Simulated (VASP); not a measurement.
# SrLi2NiS4 (I-42m) in VASP: single point with r2SCAN

Aim: the single point of SrLi2NiS4 with r2SCAN.

Everything below comes from runs of VASP 6.6.1. Logs are shortened: lines on timing, memory, paths and dates and some standing lists are left out, and cuts for length are marked.

## (1) The cell of the first run

It takes space group I-42m (No. 121, tetragonal). Conventional cell: a = 6.414 Å, b = 6.414 Å, c = 7.626 Å, α = 90.00°, β = 90.00°, γ = 90.00°. Within 3.0 Å of Ni (site symmetry -42m) lie 4 S at 2.28 Å. Sr (site symmetry -42m) has 8 S at 2.96 to 3.13 Å and 8 Li at 3.73 Å and 2 Ni at 3.81 Å within 3.9 Å. Li (site symmetry -4) has 4 S at 2.38 Å within 3.1 Å. S (site symmetry m) has 1 Ni at 2.28 Å and 2 Li at 2.38 Å and 1 Sr at 2.96 Å within 3.0 Å.

## (2) Single point, r2SCAN

Contents of POSCAR:

```
SrLi2NiS4
1.0
   -3.2067824400      3.2067824400      3.8130808600
    3.2067824400     -3.2067824400      3.8130808600
    3.2067824400      3.2067824400     -3.8130808600
Ni Sr Li S
1 1 2 4
Direct
    0.0000000000      0.0000000000      0.0000000000
    0.5000000000      0.5000000000      0.0000000000
    0.2500000000      0.7500000000      0.5000000000
    0.7500000000      0.2500000000      0.5000000000
    0.0352600000      0.0352600000      0.4132000000
    0.9647400000      0.3779400000      0.0000000000
    0.6220600000      0.6220600000      0.5868000000
    0.3779400000      0.9647400000      0.0000000000
```

Contents of INCAR.step1:

```
SYSTEM = SrLi2NiS4
  PREC = Accurate
  ENCUT = 520
  ISMEAR = -5
  SIGMA = 0.0609
  LREAL = .FALSE.
  LASPH = .TRUE.
  NELM = 100
  LMAXMIX = 4
  GGA = PE
  ALGO = Normal
  EDIFF = 1E-4
  LWAVE = .TRUE.
  LCHARG = .FALSE.
```

Contents of INCAR.step2:

```
SYSTEM = SrLi2NiS4
  PREC = Accurate
  ENCUT = 520
  EDIFF = 1E-6
  ISMEAR = 0
  SIGMA = 0.0609
  LREAL = .FALSE.
  LASPH = .TRUE.
  NELM = 100
  ALGO = Normal
  ISIF = 2
  LWAVE = .FALSE.
  LCHARG = .FALSE.
  LMAXMIX = 4
  METAGGA = R2SCAN
  LMIXTAU = .TRUE.
  LORBIT = 11
  ISTART = 1
```

Contents of KPOINTS:

```
Automatic mesh
0
G
  5 5 5
  0 0 0
```

Potentials or basis: VASP PAW PBE potentials, release 64 (Ni, Sr_sv, Li_sv, S).

Run with:

```console
> cat potpaw_PBE.64/Ni/POTCAR potpaw_PBE.64/Sr_sv/POTCAR potpaw_PBE.64/Li_sv/POTCAR potpaw_PBE.64/S/POTCAR > POTCAR
> cp INCAR.step1 INCAR
> mpirun -np 1 vasp_std > vasp.out
> cp INCAR.step2 INCAR
> mpirun -np 1 vasp_std > vasp.out
```

OUTCAR:

```text
SYSTEM = SrLi2NiS4
   PREC = Accurate
   ENCUT = 520
   EDIFF = 1E-6
   ISMEAR = 0
   LREAL = .FALSE.
   LASPH = .TRUE.
   NELM = 100
   ISIF = 2
   METAGGA = R2SCAN
   LORBIT = 11
   ISTART = 1

 ion  position               nearest neighbor table
   1  0.000  0.000  0.000-   5 2.28   6 2.28   7 2.28   8 2.28   2 3.81   2 3.81
   2  0.500  0.500  0.000-   7 2.96   6 2.96   8 2.96   5 2.96   5 3.13   7 3.13   8 3.13   6 3.13
                             4 3.73   4 3.73   3 3.73   3 3.73   4 3.73   3 3.73   3 3.73   4 3.73
   3  0.250  0.750  0.500-   5 2.38   7 2.38   8 2.38   6 2.38   2 3.73   2 3.73   2 3.73   2 3.73

   4  0.750  0.250  0.500-   5 2.38   6 2.38   7 2.38   8 2.38   2 3.73   2 3.73   2 3.73   2 3.73

   5  0.035  0.035  0.413-   1 2.28   3 2.38   4 2.38   2 2.96   2 3.13
   6  0.965  0.378  0.000-   1 2.28   3 2.38   4 2.38   2 2.96   2 3.13
   7  0.622  0.622  0.587-   1 2.28   3 2.38   4 2.38   2 2.96   2 3.13
   8  0.378  0.965  0.000-   1 2.28   4 2.38   3 2.38   2 2.96   2 3.13

  LATTYP: Found a body centered tetragonal cell.
 ALAT       =     6.4135648800
 C/A-ratio  =     1.1890675253

  Lattice vectors:

 A1 = (  -3.2067824400,   3.2067824400,   3.8130808600)
 A2 = (   3.2067824400,  -3.2067824400,   3.8130808600)
 A3 = (   3.2067824400,   3.2067824400,  -3.8130808600)

Analysis of symmetry for initial positions (statically):
=====================================================================
 Subroutine PRICEL returns:
 Original cell was already a primitive cell.

 Routine SETGRP: Setting up the symmetry group for a
 body centered tetragonal supercell.

 Subroutine GETGRP returns: Found  8 space group operations
 (whereof  8 operations were pure point group operations)
 out of a pool of 16 trial point group operations.

The static configuration has the point symmetry D_2d.

Analysis of symmetry for dynamics (positions and initial velocities):
=====================================================================
 Subroutine PRICEL returns:
 Original cell was already a primitive cell.

 Routine SETGRP: Setting up the symmetry group for a
 body centered tetragonal supercell.

 Subroutine GETGRP returns: Found  8 space group operations
 (whereof  8 operations were pure point group operations)
 out of a pool of 16 trial point group operations.

The dynamic configuration has the point symmetry D_2d.

 Subroutine INISYM returns: Found  8 space group operations
 (whereof  8 operations are pure point group operations),
 and found     1 'primitive' translations

----------------------------------------------------------------------------------------

                                     Primitive cell

  volume of cell :     156.8466

  direct lattice vectors                    reciprocal lattice vectors
    -3.206782440  3.206782440  3.813080860     0.000000000  0.155919527  0.131127563
     3.206782440 -3.206782440  3.813080860     0.155919527  0.000000000  0.131127563
     3.206782440  3.206782440 -3.813080860     0.155919527  0.155919527  0.000000000

  length of vectors
     5.925073238  5.925073238  5.925073238     0.203728585  0.203728585  0.220503509

  position of ions in fractional coordinates (direct lattice)
     0.000000000  0.000000000  0.000000000
     0.500000000  0.500000000  0.000000000
     0.250000000  0.750000000  0.500000000
     0.750000000  0.250000000  0.500000000
     0.035260000  0.035260000  0.413200000
     0.964740000  0.377940000  0.000000000
     0.622060000  0.622060000  0.586800000
     0.377940000  0.964740000  0.000000000

  ion indices of the primitive-cell ions
   primitive index   ion index
                 1           1
                 2           2
                 3           3
                 4           4
                 5           5
                 6           6
                 7           7
                 8           8

----------------------------------------------------------------------------------------

 KPOINTS: Automatic mesh

Automatic generation of k-mesh.
 Grid dimensions read from file:
 generate k-points for:    5    5    5

 Generating k-lattice:

  Cartesian coordinates                     Fractional coordinates (reciprocal lattice)
     0.000000000  0.031183905  0.026225513     0.200000000  0.000000000 -0.000000000
     0.031183905  0.000000000  0.026225513     0.000000000  0.200000000 -0.000000000
     0.031183905  0.031183905  0.000000000     0.000000000  0.000000000  0.200000000

  Length of vectors
     0.040745717  0.040745717  0.044100702

  Shift w.r.t. Gamma in fractional coordinates (k-lattice)
     0.000000000  0.000000000  0.000000000

 Subroutine IBZKPT returns following result:
 ===========================================

 Found     18 irreducible k-points:

 Following reciprocal coordinates:
            Coordinates               Weight
  0.000000  0.000000  0.000000      1.000000
  0.200000  0.000000 -0.000000      8.000000
  0.400000  0.000000 -0.000000      8.000000
  0.200000  0.200000 -0.000000      8.000000
  0.400000  0.200000 -0.000000     16.000000
 -0.400000  0.200000  0.000000     16.000000
[... 10 lines left out ...]
 -0.400000  0.400000  0.400000      4.000000
 -0.400000 -0.400000  0.400000      2.000000
   k-points           NKPTS =     18   k-points in BZ     NKDIM =     18   number of bands    NBANDS=     30
   number of dos      NEDOS =    301   number of ions     NIONS =      8
   total plane-waves  NPLWV = 110592
   dimension x,y,z NGX =    48 NGY =   48 NGZ =   48
   dimension x,y,z NGXF=    96 NGYF=   96 NGZF=   96
   ions per type =               1   1   2   4
   NGX,Y,Z   is equivalent  to a cutoff of  13.47, 13.47, 13.47 a.u.
   NGXF,Y,Z  is equivalent  to a cutoff of  26.94, 26.94, 26.94 a.u.
 SYSTEM =  SrLi2NiS4
   PREC   = accura    normal or accurate (medium, high low for compatibility)
   ISTART =      1    job   : 0-new  1-cont  2-samecut
   ICHARG =      0    charge: 1-file 2-atom 10-const
   ISPIN  =      1    spin polarized calculation?
   LNONCOLLINEAR =      F non collinear calculations
   LSORBIT =      F    spin-orbit coupling
   LASPH  =      T    aspherical Exc in radial PAW
   ENCUT  =  520.0 eV  38.22 Ry    6.18 a.u.  11.02 11.02 11.02*2*pi/ulx,y,z
   NELM   =    100;   NELMIN=  2; NELMDL=  0     # of ELM steps
   EDIFF  = 0.1E-05   stopping-criterion for ELM
   LREAL  =      F    real-space projection
   EDIFFG = 0.1E-04   stopping-criterion for IOM
   NSW    =      0    number of steps for IOM
   IBRION =     -1    ionic relax: 0-MD 1-quasi-New 2-CG
   NFREE  =      0    steps in history (QN), initial steepest desc. (CG)
   ISIF   =      2    stress and relaxation
   ISYM   =      2    0-nonsym 1-usesym 2-fastsym
   POTIM  = 0.5000    time-step for ionic-motion
   TEBEG  =    0.0;   TEEND  =   0.0 temperature during run
   PSTRESS=    0.0 pullay stress
   NELECT =      50.0000    total number of electrons
   NUPDOWN=      -1.0000    fix difference up-down
   EMIN   =  10.00;   EMAX   =-10.00  energy-range for DOS
   EFERMI =   0.00;   METHOD = LEGACY
   ISMEAR =     0;   SIGMA  =   0.06  broadening in eV -4-tet -1-fermi 0-gaus
   EFERMI_NEDOS =   21; number of points for ismear=-14 and -15
   IALGO  =     38    algorithm
   IMIX   =      4    mixing-type and parameters
     AMIX     =   0.40;   BMIX     =  1.00
     AMIX_MAG =   1.60;   BMIX_MAG =  1.00
  volume/ion in A,a.u.               =      19.61       132.31
  Fermi-wavevector in a.u.,A,eV,Ry     =   1.118338  2.113353 17.016539  1.250680
  Thomas-Fermi vector in A             =   2.254968
   LORBIT       =     11    0 simple, 1 ext, 2 COOP (PROOUT), +10 PAW based schemes
   METAGGA = R2SCAN    functional components
   LHFCALC =     F    Hartree Fock is set to
   AEXX    =    0.0000 exact exchange contribution
   IVDW    =     0    specifies the selected vdW correction
   LEPSILON=     F    determine dielectric tensor
   LRPA    =     F    only Hartree local field effects (RPA)
 non-spin polarized calculation
 Gauss-broadening in eV      SIGMA  =   0.06
  energy-cutoff  :      520.00
  volume of cell :      156.85
 maximum number of plane-waves:      4242
 NGX is ok and might be reduce to    48

 number of electron      49.9999995 magnetization

 Free energy of the ion-electron system (eV)
  ---------------------------------------------------
  ext. energy  EPLUGINS =         0.00000000
  ---------------------------------------------------
  free energy    TOTEN  =       -71.71484872 eV

  energy without entropy =      -71.68161886  energy(sigma->0) =      -71.69823379

 E-fermi :   2.8306     XC(G=0):  -9.6671

 val. band max:        2.8226821099   @ k =   0.2000   0.0000  -0.0000
 cond. band min:       2.8339223496   @ k =   0.4000   0.0000  -0.0000
 fundamental gap:      0.0112402397
 Fermi energy:         2.8306036232

 k-point     1 :       0.0000    0.0000    0.0000
  band No.  band energies     occupation
      1     -43.4036      2.00000
      2     -43.4029      2.00000
      3     -32.3716      2.00000
      4     -13.8603      2.00000
      5     -13.8603      2.00000
      6     -13.8367      2.00000
[... 22 lines left out ...]
     29       7.6557      0.00000
     30       8.5365      0.00000

 k-point     2 :       0.2000    0.0000   -0.0000
  band No.  band energies     occupation
      1     -43.4035      2.00000
      2     -43.4031      2.00000
      3     -32.3715      2.00000
      4     -13.8797      2.00000
      5     -13.8695      2.00000
      6     -13.8431      2.00000
[... 22 lines left out ...]
     29       7.9130      0.00000
     30       8.5563      0.00000

 k-point     3 :       0.4000    0.0000   -0.0000
  band No.  band energies     occupation
      1     -43.4034      2.00000
      2     -43.4032      2.00000
      3     -32.3713      2.00000
      4     -13.9189      2.00000
      5     -13.8834      2.00000
      6     -13.8449      2.00000
[... 22 lines left out ...]
     29       8.2197      0.00000
     30       8.7569      0.00000

 k-point     4 :       0.2000    0.2000   -0.0000
  band No.  band energies     occupation
      1     -43.4035      2.00000
      2     -43.4032      2.00000
      3     -32.3714      2.00000
      4     -13.9056      2.00000
      5     -13.8795      2.00000
      6     -13.8519      2.00000
[... 418 lines left out ...]
     29       7.9807      0.00000
     30       8.8412      0.00000

 k-point    17 :      -0.4000    0.4000    0.4000
  band No.  band energies     occupation
      1     -43.4034      2.00000
      2     -43.4033      2.00000
      3     -32.3711      2.00000
      4     -13.9161      2.00000
      5     -13.9112      2.00000
      6     -13.9006      2.00000
[... 22 lines left out ...]
     29       8.6084      0.00000
     30       8.6607      0.00000

 k-point    18 :      -0.4000   -0.4000    0.4000
  band No.  band energies     occupation
      1     -43.4034      2.00000
      2     -43.4033      2.00000
      3     -32.3711      2.00000
      4     -13.9095      2.00000
      5     -13.9093      2.00000
      6     -13.9093      2.00000
[... 22 lines left out ...]
     29       8.7633      0.00000
     30       9.0398      0.00000

------------------------ aborting loop because EDIFF is reached ----------------------------------------

  FORCE on cell =-STRESS in cart. coord.  units (eV):
  Direction    XX          YY          ZZ          XY          YZ          ZX
  --------------------------------------------------------------------------------------
  -------------------------------------------------------------------------------------
  Total        0.0630607      0.0630607     -2.7095320      0.0000000      0.0000000      0.0000000
  in kB        0.6441606      0.6441606    -27.6776917      0.0000000      0.0000000      0.0000000
  external PRESSURE =      -8.7964568 kB  Pullay stress =       0.0000000 kB

 VOLUME and BASIS-vectors are now :
 -----------------------------------------------------------------------------
  energy-cutoff  :      520.00
  volume of cell :      156.85
      direct lattice vectors                 reciprocal lattice vectors
    -3.206782440  3.206782440  3.813080860     0.000000000  0.155919527  0.131127563
     3.206782440 -3.206782440  3.813080860     0.155919527  0.000000000  0.131127563
     3.206782440  3.206782440 -3.813080860     0.155919527  0.155919527  0.000000000

 POSITION                                       TOTAL-FORCE (eV/Angst)
 -----------------------------------------------------------------------------------
      0.00000      0.00000      0.00000        -0.000000      0.000000     -0.000000
      0.00000      0.00000      3.81308         0.000000      0.000000     -0.000000
      3.20678     -0.00000      1.90654        -0.000000      0.000000     -0.000000
     -0.00000      3.20678      1.90654         0.000000      0.000000     -0.000000
      1.32504      1.32504     -1.30667        -0.804989     -0.804989      0.948426
     -1.88174      1.88174      5.11975        -0.804989      0.804989     -0.948426
      1.88174      1.88174      2.50641         0.804989      0.804989      0.948426
      1.88174     -1.88174      5.11975         0.804989     -0.804989     -0.948426
 -----------------------------------------------------------------------------------
    total drift:                               -0.000194     -0.000194     -0.000264

  FREE ENERGIE OF THE ION-ELECTRON SYSTEM (eV)
  ---------------------------------------------------
  free  energy   TOTEN  =       -71.7148487247 eV

  energy  without entropy=      -71.6816188646  energy(sigma->0) =      -71.69823379

 total charge

# of ion       s       p       d       tot
------------------------------------------
    1        0.446   0.423   8.221   9.090
    2        2.006   5.874   0.201   8.081
    3        2.020   0.021   0.000   2.041
    4        2.020   0.021   0.000   2.041
    5        1.332   2.390   0.000   3.722
    6        1.332   2.390   0.000   3.722
    7        1.332   2.390   0.000   3.722
    8        1.332   2.390   0.000   3.722
--------------------------------------------------
tot         11.818  15.899   8.422  36.139
```

Wall time 8.8 min (1 thread of Intel Xeon Platinum 8259CL at 2.50GHz (Skylake/Cascade Lake), shared host); peak memory 0.42 GiB.

What came out:

```
Free energy                                           : -71.7148 eV
Largest force                                         : 1.482 eV/Å
Band gap on the k mesh                                : zero (bands 25 and 26 overlap by 0.12 eV)
Valence electrons inside the program's atomic spheres : Ni 9.09; Sr 8.08; Li 2.04; S 3.72
```

Forces on the atoms (eV/Å):
```
Ni   0.000  0.000  0.000
Sr   0.000  0.000  0.000
Li   0.000  0.000  0.000
Li   0.000  0.000  0.000
S   -0.805 -0.805  0.948
S   -0.805  0.805 -0.948
S    0.805  0.805  0.948
S    0.805 -0.805 -0.948
```

Caveat: the cutoff is under 1.25 times the usual one of these potentials, so pressure, stress and relaxed cells hold a basis-set (Pulay) error; the PAW data sets were made with another functional, which shifts forces and pressure a little; the run has no spin polarisation.
